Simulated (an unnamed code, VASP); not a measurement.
**One calculation of BaAs, two programs**

INCAR

```
PREC = Accurate
ENCUT = 500
EDIFF = 1E-6
ISMEAR = 1
SIGMA = 0.0317
LREAL = F
LASPH = T
NELM = 120
ALGO = Normal
ISIF = 2
LWAVE = F
LCHARG = F
GGA = PE
NBANDS = 14
GGA_COMPAT = F
```

KPOINTS

```
Automatic mesh
0
Gamma
  5 5 5
```

The input POSCAR:

```
BaAs
1.0
    0.0000000000      3.4447270000      3.4447270000
    3.4447270000      0.0000000000      3.4447270000
    3.4447270000      3.4447270000      0.0000000000
Ba As
1 1
Direct
    0.0000000000      0.0000000000      0.0000000000
    0.2500000000      0.2500000000      0.2500000000
```

Input for the unnamed code:

```yaml
crystal:
  lattice:
    - [0.0, 3.444727, 3.444727]
    - [3.444727, 0.0, 3.444727]
    - [3.444727, 3.444727, 0.0]
  atoms:
    - { symbol: Ba, position: [0.0, 0.0, 0.0] }
    - { symbol: As, position: [0.25, 0.25, 0.25] }
  symmetry: { tolerance: 0.0003 }
kpoints:
  mp_grid: { grid: [5, 5, 5], shift: [0, 0, 0] }
magnetization:
  spin_polarized: false
scf:
  occupations: { method: methfessel_paxton, width: 0.0317 }
hamiltonian:
  pseudopotentials: { kind: paw }
  xc: pbe
basis:
  ecutwfc: 420
output:
  forces: true
  stress: true
  eigenvalues: true
```

Alike in both runs: task single point; functional PBE; k mesh 5 × 5 × 5; occupations methfessel-paxton of order 1, width 0.0317 eV; no spin polarisation.

|  | VASP | unnamed code |
| --- | --- | --- |
| version | VASP 6.6.1 | unnamed code |
| potentials or method | VASP PAW PBE potentials, release 64 (Ba_sv, As), cutoff 500 eV | PAW plane waves |
| valence electrons in the cell | 15 | 25 |

|  | VASP | unnamed code | unnamed code less VASP |
| --- | --- | --- | --- |
| gap on the k mesh at the Fermi level (eV) | none | none | - |
| pressure (GPa) | 5.8 | 5.2 | -0.57 |

A gap of «none» marks a metal or a gap that the smearing closes. VASP's potentials hold 15 valence electrons a cell and the unnamed code's 25, so a difference there can come from the potentials and not from the codes.

Neither program's run includes spin-orbit coupling.
